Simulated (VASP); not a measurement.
NbCrC3: relaxation of cell and atoms with PBE

NbCrC3:

```
Nb Cr C
1.0
     3.69691    0.00000    0.00000
    -1.84846    3.20162    0.00000
     0.00000    0.00000    4.22053
Nb Cr C
1 1 3
Direct
  0.33333 0.66667 0.50000
  0.00000 0.00000 0.00000
  0.00000 0.00000 0.50000
  0.33333 0.66667 0.00000
  0.66667 0.33333 0.00000
```

The cell was generated, and may not be a known phase.

| Quantity | Value |
| --- | --- |
| Program | VASP 6.6.1 |
| Task | relaxation of cell and atoms |
| Functional | PBE |
| Potentials or basis | VASP PAW PBE potentials, release 64 (Nb_sv, Cr_pv, C) |
| Cutoff | 600 eV |
| k mesh | 12 × 12 × 10 |
| Occupations | gaussian, width 0.1 eV |
| Spin | no spin polarisation |
| Dipole correction | no |
| Further INCAR settings | ALGO = Normal; EDIFF = 1e-07; IBRION = 2; EDIFFG = -0.01; NSW = 100; ISIF = 3 |

| Property | Result |
| --- | --- |
| Relaxed volume | 9.94 Å³/atom |
| Relaxed cell | a = 3.681 Å, b = 3.681 Å, c = 4.235 Å, α = 90.00°, β = 90.00°, γ = 120.00° |
| Space group after relaxing (to 0.1 Å) | P-6m2 (No. 187) |
| Energy gained by relaxing | 0.6 meV/atom |
| Ionic steps | 5 |
| Pressure after relaxing | 0.0 GPa |
| Band gap on the k mesh | zero (an odd number of electrons rules out a gap without spin polarisation) |

The path:
```csv
step,energy change (eV),largest force (eV/Å),pressure (GPa),volume (Å³)
1,0.0000,0.0000,-1.31,49.95
2,-0.0016,0.0000,1.63,49.36
3,-0.0028,0.0000,0.46,49.60
4,-0.0032,0.0000,-0.13,49.71
5,-0.0032,0.0000,-0.01,49.69
```

Final structure:
```
CELL_PARAMETERS angstrom
3.68061 0.00000 0.00000
-1.84031 3.18750 0.00000
0.00000 0.00000 4.23517
ATOMIC_POSITIONS crystal
Nb 0.33333 0.66667 0.50000
Cr 0.00000 0.00000 0.00000
C 0.00000 0.00000 0.50000
C 0.33333 0.66667 0.00000
C 0.66667 0.33333 0.00000
```

Levels at points of the mesh, in eV from the Fermi level:
| k point | band 15 | band 16 | band 17 | band 18 | band 19 | band 20 | band 21 | band 22 |
| --- | --- | --- | --- | --- | --- | --- | --- | --- |
| (0.00, 0.00, 0.00) | -4.40 | -1.46 | -1.46 | 0.30 | 0.52 | 1.17 | 1.17 | 1.74 |
| (0.50, 0.00, 0.00) | -2.80 | -2.18 | -1.93 | -1.71 | 0.21 | 0.77 | 1.32 | 1.68 |
| (0.00, 0.00, 0.50) | -4.82 | -4.28 | -0.33 | -0.15 | -0.15 | 0.15 | 0.15 | 2.86 |
| (0.50, 0.00, 0.50) | -3.13 | -3.11 | -1.82 | -0.61 | 0.33 | 0.92 | 1.85 | 2.19 |

It took 6.5 min on 1 thread of AMD EPYC 9R45 96-Core Processor (Zen 5) (shared host), peak memory 0.28 GiB.

Caveat: the run has no spin polarisation. Spin polarisation is off, so any magnetic state and its effect on volume and gap are missing.
